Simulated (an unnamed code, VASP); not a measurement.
**MgZn4O: VASP beside the unnamed code**

INCAR

```
PREC     = Accurate       # precision mode
ENCUT    = 840            # plane-wave cutoff, eV
EDIFF    = 1E-7           # SCF threshold, eV
ISMEAR   = 0              # smearing method
SIGMA    = 0.2            # smearing width, eV
LREAL    = False          # projectors in reciprocal space
LASPH    = True           # aspherical terms in the spheres
NELM     = 120            # most SCF steps
ALGO     = Normal         # electronic algorithm
ISIF     = 3              # what is computed and relaxed
LWAVE    = False          # write WAVECAR
LCHARG   = False          # write CHGCAR
GGA      = PE             # functional
IBRION   = 2              # ionic algorithm
NSW      = 36             # ionic steps
EDIFFG   = -0.08          # ionic threshold
GGA_COMPAT= False        
NELMIN   = 4
```

Contents of KPOINTS:

```
Automatic mesh
0
Gamma
  4 4 3
```

Contents of POSCAR:

```
MgZn4O
1.0
    5.2000000000      0.0000000000      0.0000000000
   -2.6000000000      4.5033321000      0.0000000000
    0.0000000000      0.0000000000      6.8700000000
Mg Zn O
2 8 2
Direct
    0.0000000000      0.0000000000      0.5000000000
    0.0000000000      0.0000000000      0.0000000000
    0.5000000000      0.5000000000      0.7130000000
    0.5000000000      0.5000000000      0.2870000000
    0.0000000000      0.5000000000      0.2870000000
    0.0000000000      0.5000000000      0.7130000000
    0.5000000000      0.0000000000      0.7130000000
    0.5000000000      0.0000000000      0.2870000000
    0.6666666700      0.3333333300      0.0000000000
    0.3333333300      0.6666666700      0.0000000000
    0.6666666700      0.3333333300      0.5000000000
    0.3333333300      0.6666666700      0.5000000000
```

Input for the unnamed code:

```yaml
crystal:
  lattice:
    - [5.2, 0.0, 0.0]
    - [-2.6, 4.5033321, 0.0]
    - [0.0, 0.0, 6.87]
  atoms:
    - { symbol: Mg, position: [0.0, 0.0, 0.5] }
    - { symbol: Mg, position: [0.0, 0.0, 0.0] }
    - { symbol: Zn, position: [0.5, 0.5, 0.713] }
    - { symbol: Zn, position: [0.5, 0.5, 0.287] }
    - { symbol: Zn, position: [0.0, 0.5, 0.287] }
    - { symbol: Zn, position: [0.0, 0.5, 0.713] }
    - { symbol: Zn, position: [0.5, 0.0, 0.713] }
    - { symbol: Zn, position: [0.5, 0.0, 0.287] }
    - { symbol: Zn, position: [0.66666667, 0.33333333, 0.0] }
    - { symbol: Zn, position: [0.33333333, 0.66666667, 0.0] }
    - { symbol: O, position: [0.66666667, 0.33333333, 0.5] }
    - { symbol: O, position: [0.33333333, 0.66666667, 0.5] }
basis:
  ecutwfc: 420
kpoints:
  mp_grid: { grid: [4, 4, 3] }
hamiltonian:
  xc: pbe
scf:
  occupations: { method: gaussian, width: 0.2 }
  lower_state_search: "off"
output:
  forces: true
  stress: true
  eigenvalues: true
relax:
  adjacent_minimum: "off"
  f_tol: 0.08
  max_steps: 16
  cell: { stress_tol: 0.8 }
```

Alike in both runs: task relaxation of cell and atoms; functional PBE; k mesh 4 × 4 × 3; occupations gaussian, width 0.2 eV; no spin polarisation.

|  | VASP | unnamed code |
| --- | --- | --- |
| version | VASP 6.6.1 | unnamed code |
| potentials or method | VASP PAW PBE potentials, release 64 (Mg_sv, Zn, O) | scalar-relativistic, plane waves, PAW |
| plane-wave cutoff (eV) | 840 | 420 |
| valence electrons in the cell | 128 | 128 |

|  | VASP | unnamed code | unnamed code less VASP |
| --- | --- | --- | --- |
| gap on the k mesh at the Fermi level, each at its own relaxed structure (eV) | none | none | - |
| relaxed volume (Å³/atom) | 15.52 | 15.38 | -0.138 |
| relaxed length of the cell vector where the two differ most in proportion (Å) | 7.380 | 7.492 | +0.1120 |

A gap of «none» marks a metal or a gap that the smearing closes.

Noted on VASP's run: the volume moved by over 15 %.

Cost of the runs:

- unnamed code: 133 s of wall time on 1 thread of an Intel Xeon at 2.5 GHz (Skylake/Cascade Lake), started by `dft run input.yaml --threads 1 --pin off --max-ram 2560MiB --backend cpu --events-out ev --progress --plain --runs-dir out`.

Each time is that of a single run on a host shared with other jobs, which can slow it. The unnamed code's time covers its whole relaxation, of 7 steps. The unnamed code was a development build. These times show the scale of the cost.
